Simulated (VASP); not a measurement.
# ZrS2 in VASP: further runs

Runs on ZrS2. Level: PBE+D3(BJ). Tasks: single point.

All numbers are computed with VASP 6.6.1; they aren't measurements. Logs are shortened: lines on timing, memory, paths and dates and some standing lists are left out, and cuts for length are marked.

## 1. The cell of the first run

The cell holds a slab with vacuum, 3 atoms: a = 3.795 Å, b = 3.795 Å, c = 32.000 Å, α = 90.00°, β = 90.00°, γ = 120.00°.

## 2. Single point, PBE+D3(BJ) (biaxial strain +0.040, then relaxed in part)

File INCAR:

```
  PREC = Accurate
  ENCUT = 400
  EDIFF = 1E-6
  ISMEAR = 0
  SIGMA = 0.02
  LREAL = False
  LASPH = True
  NELM = 120
  ALGO = Normal
  ISIF = 2
  LWAVE = False
  LCHARG = False
  LDIPOL = True
  IDIPOL = 3
  DIPOL = 0.5 0.5 0.500
  GGA = PE
  IVDW = 12
  NBANDS = 19
  GGA_COMPAT = False
  NELMDL = -8
```

File KPOINTS:

```
Automatic mesh
0
Gamma
  9 9 1
```

File POSCAR:

```
ZrS2
1.0
    3.7949344318      0.0000000000      0.0000000000
   -1.8974672159      3.2865096237      0.0000000000
    0.0000000000      0.0000000000     32.0000000000
Zr S
1 2
Direct
    0.0000000000      0.0000000000      0.5000000000
    0.3333333333      0.6666666667      0.5433745933
    0.6666666667      0.3333333333      0.4566254067
```

Potentials or basis: VASP PAW PBE potentials, release 64 (Zr_sv, S).

The run is started by

```bash
> cat potpaw_PBE.64/Zr_sv/POTCAR potpaw_PBE.64/S/POTCAR > POTCAR
> mpirun -np 1 vasp_std > vasp.out
```

OUTCAR:

```text
PREC = Accurate
   ENCUT = 400
   EDIFF = 1E-6
   ISMEAR = 0
   LREAL = False
   LASPH = True
   NELM = 120
   ISIF = 2
   GGA = PE
   IVDW = 12
   NELMDL = -8
 IVDW          = 12

 ion  position               nearest neighbor table
   1  0.000  0.000  0.500-   2 2.59   3 2.59   3 2.59   2 2.59   3 2.59   2 2.59
   2  0.333  0.667  0.543-   1 2.59   1 2.59   1 2.59
   3  0.667  0.333  0.457-   1 2.59   1 2.59   1 2.59

  LATTYP: Found a hexagonal cell.
 ALAT       =     3.7949344318
 C/A-ratio  =     8.4322932517

  Lattice vectors:

 A1 = (   3.7949344318,   0.0000000000,   0.0000000000)
 A2 = (  -1.8974672159,   3.2865096237,   0.0000000000)
 A3 = (   0.0000000000,   0.0000000000,  32.0000000000)

Analysis of symmetry for initial positions (statically):
=====================================================================
 Subroutine PRICEL returns:
 Original cell was already a primitive cell.

 Routine SETGRP: Setting up the symmetry group for a
 hexagonal supercell.

 Subroutine GETGRP returns: Found 12 space group operations
 (whereof 12 operations were pure point group operations)
 out of a pool of 24 trial point group operations.

The static configuration has the point symmetry D_3d.

Analysis of symmetry for dynamics (positions and initial velocities):
=====================================================================
 Subroutine PRICEL returns:
 Original cell was already a primitive cell.

 Routine SETGRP: Setting up the symmetry group for a
 hexagonal supercell.

 Subroutine GETGRP returns: Found 12 space group operations
 (whereof 12 operations were pure point group operations)
 out of a pool of 24 trial point group operations.

The dynamic configuration has the point symmetry D_3d.

 Subroutine INISYM returns: Found 12 space group operations
 (whereof 12 operations are pure point group operations),
 and found     1 'primitive' translations

----------------------------------------------------------------------------------------

                                     Primitive cell

  volume of cell :     399.1068

  direct lattice vectors                    reciprocal lattice vectors
     3.794934432  0.000000000  0.000000000     0.263509164  0.152137087  0.000000000
    -1.897467216  3.286509624  0.000000000     0.000000000  0.304274174  0.000000000
     0.000000000  0.000000000 32.000000000     0.000000000  0.000000000  0.031250000

  length of vectors
     3.794934432  3.794934432 32.000000000     0.304274174  0.304274174  0.031250000

[... 68 lines left out ...]
   NELM   =    120;   NELMIN=  2; NELMDL= -8     # of ELM steps
   EDIFF  = 0.1E-05   stopping-criterion for ELM
   LREAL  =      F    real-space projection
[... 7 lines left out ...]
   TEBEG  =    0.0;   TEEND  =   0.0 temperature during run
   PSTRESS=    0.0 pullay stress
   NELECT =      24.0000    total number of electrons
   NUPDOWN=      -1.0000    fix difference up-down
   EMIN   =  10.00;   EMAX   =-10.00  energy-range for DOS
   EFERMI =   0.00;   METHOD = LEGACY
   ISMEAR =     0;   SIGMA  =   0.02  broadening in eV -4-tet -1-fermi 0-gaus
   EFERMI_NEDOS =   21; number of points for ismear=-14 and -15
   IALGO  =     38    algorithm
   IMIX   =      4    mixing-type and parameters
     AMIX     =   0.40;   BMIX     =  1.00
     AMIX_MAG =   1.60;   BMIX_MAG =  1.00
  volume/ion in A,a.u.               =     133.04       897.77
  Fermi-wavevector in a.u.,A,eV,Ry     =   0.641380  1.212033  5.597008  0.411369
  Thomas-Fermi vector in A             =   1.707700
   LORBIT       =      0    0 simple, 1 ext, 2 COOP (PROOUT), +10 PAW based schemes
   GGA     = PE    functional components
   LHFCALC =     F    Hartree Fock is set to
   AEXX    =    0.0000 exact exchange contribution
   IVDW    =    12    specifies the selected vdW correction
   LEPSILON=     F    determine dielectric tensor
   LRPA    =     F    only Hartree local field effects (RPA)
 non-spin polarized calculation
 Gauss-broadening in eV      SIGMA  =   0.02
  energy-cutoff  :      400.00
  volume of cell :      399.11
 maximum number of plane-waves:      7293
 NGX is ok and might be reduce to    28
   NGX = 13   NGY = 13   NGZ =105

 number of electron      24.0000001 magnetization

 dipolmoment           0.000000      0.000000     -0.000000 electrons x Angstroem

 Free energy of the ion-electron system (eV)
  ---------------------------------------------------
  ext. energy  EPLUGINS =         0.00000000
  ---------------------------------------------------
  free energy    TOTEN  =       -21.37732517 eV

  energy without entropy =      -21.37732517  energy(sigma->0) =      -21.37732517

 E-fermi :  -4.6421     XC(G=0):  -1.9928

 val. band max:       -4.7318264318   @ k =   0.0000   0.0000   0.0000
 cond. band min:      -3.1947788992   @ k =   0.4444   0.0000   0.0000
 fundamental gap:      1.5370475326
 Fermi energy:        -4.6420513892

 k-point     1 :       0.0000    0.0000    0.0000
  band No.  band energies     occupation
      1     -53.6670      2.00000
      2     -31.7035      2.00000
      3     -31.5685      2.00000
      4     -31.5685      2.00000
      5     -16.8379      2.00000
      6     -15.6606      2.00000
[... 241 lines left out ...]
      6     -15.7804      2.00000
[... 11 lines left out ...]
     18       4.1055      0.00000
     19       4.2479      0.00000

------------------------ aborting loop because EDIFF is reached ----------------------------------------

 vacuum level on the upper side and lower side of the slab       (xc-potential included)        -0.006        -0.006

 Edisp (eV)   -0.68546

 E8    (eV) :    -0.3110

  FORCE on cell =-STRESS in cart. coord.  units (eV):
  Direction    XX          YY          ZZ          XY          YZ          ZX
  --------------------------------------------------------------------------------------
  -------------------------------------------------------------------------------------
  Total      -2.48065    -2.48065    -0.00362     0.00000     0.00000    -0.00000
  in kB      -9.95833    -9.95833    -0.01455     0.00000     0.00000    -0.00000
  external pressure =       -6.64 kB  Pullay stress =        0.00 kB

 VOLUME and BASIS-vectors are now :
 -----------------------------------------------------------------------------
  energy-cutoff  :      400.00
  volume of cell :      399.11
      direct lattice vectors                 reciprocal lattice vectors
     3.794934432  0.000000000  0.000000000     0.263509164  0.152137087  0.000000000
    -1.897467216  3.286509624  0.000000000     0.000000000  0.304274174  0.000000000
     0.000000000  0.000000000 32.000000000     0.000000000  0.000000000  0.031250000

 POSITION                                       TOTAL-FORCE (eV/Angst)
 -----------------------------------------------------------------------------------
      0.00000      0.00000     16.00000        -0.000000      0.000000      0.000000
     -0.00000      2.19101     17.38799         0.000000     -0.000000      0.014064
      1.89747      1.09550     14.61201        -0.000000      0.000000     -0.014064
 -----------------------------------------------------------------------------------
    total drift:                                0.000000     -0.000000      0.000000

  FREE ENERGIE OF THE ION-ELECTRON SYSTEM (eV)
  ---------------------------------------------------
  free  energy   TOTEN  =       -22.0627803656 eV

  energy  without entropy=      -22.0627803656  energy(sigma->0) =      -22.06278037

 vacuum level on the upper side and lower side of the slab         1.880         1.880
```

OSZICAR:

```text
N       E                     dE             d eps       ncg     rms          rms(c)
DAV:   1     0.150815616890E+03    0.15082E+03   -0.88409E+03   608   0.729E+02
DAV:   2    -0.160259903188E+01   -0.15242E+03   -0.14646E+03   643   0.187E+02
DAV:   3    -0.229248363772E+02   -0.21322E+02   -0.21262E+02   757   0.639E+01
[... 18 lines left out ...]
DAV:  22    -0.213773143520E+02   -0.37568E-05   -0.10651E-07   474   0.106E-03    0.147E-03
DAV:  23    -0.213773225125E+02   -0.81605E-05   -0.25281E-07   443   0.135E-03    0.292E-04
DAV:  24    -0.213773236557E+02   -0.11431E-05   -0.20426E-08   413   0.523E-04    0.130E-04
DAV:  25    -0.213773248397E+02   -0.11840E-05   -0.30737E-08   426   0.443E-04    0.124E-04
DAV:  26    -0.213773251682E+02   -0.32848E-06   -0.41650E-09   389   0.255E-04
   1 F= -.22062780E+02 E0= -.22062780E+02  d E =-.494799E-12
```

Wall time 85 s (1 thread of AMD EPYC 9R45 (Zen 5), shared host); peak memory 0.38 GiB.

Results:

- Free energy: -22.0628 eV
- Largest force: 0.014 eV/Å
- Band gap on the k mesh: 1.54 eV (least direct gap 1.72 eV)
- Dispersion energy per atom: -0.228 eV

Forces in eV/Å, atoms in the order of the input:
```
Zr   0.000  0.000  0.000
S    0.000  0.000  0.014
S    0.000  0.000 -0.014
```

Caveat: the cell differs from its parent crystal (biaxial strain +0.040, then relaxed in part).

[end of part 1 of 2]
